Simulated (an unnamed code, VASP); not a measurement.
# Ti3O in VASP and in the unnamed code

```
CELL_PARAMETERS angstrom
0.00000 2.83922 2.83922
2.83922 0.00000 2.83922
2.83922 2.83922 0.00000
ATOMIC_POSITIONS crystal
Ti 0.50000 0.50000 0.50000
Ti 0.75000 0.75000 0.75000
Ti 0.25000 0.25000 0.25000
O 0.00000 0.00000 0.00000
```

Change from the starting cell: species swapped into the Cu3Sn type (Fm-3m, No. 225).

Alike in both runs: task single point; functional PBE; k mesh 6 × 6 × 6; occupations gaussian, width 0.1 eV; collinear spin.

```csv
,VASP,unnamed code
version,VASP 6.6.1,unnamed code
potentials or method,"VASP PAW PBE potentials, release 64 (Ti_sv, O), cutoff 520 eV","scalar-relativistic, plane waves, PAW"
valence electrons in the cell,42,42
```

```csv
,VASP,unnamed code,unnamed code less VASP
gap on the k mesh at the Fermi level (eV),none,none,-
net moment per atom (μB),0.00,0.00,0.000
```

A gap of «none» marks a metal or a gap that the smearing closes. With one functional, cell and mesh, what is left measures potentials, basis and numerics. The unnamed code's warnings: seeded moment not kept.

Run times:

- unnamed code: 5.6 s of wall time on 1 thread of an Arm Neoverse V1, started by `dft run input.yaml --threads 1 --pin off --max-ram 2048MiB --backend cpu --events-out ev --progress --plain --runs-dir out`.

Each run was timed once on a host shared with other jobs, which can slow it. A time includes anything else that the run computed. The unnamed code was a development build. These times show the scale of the cost.
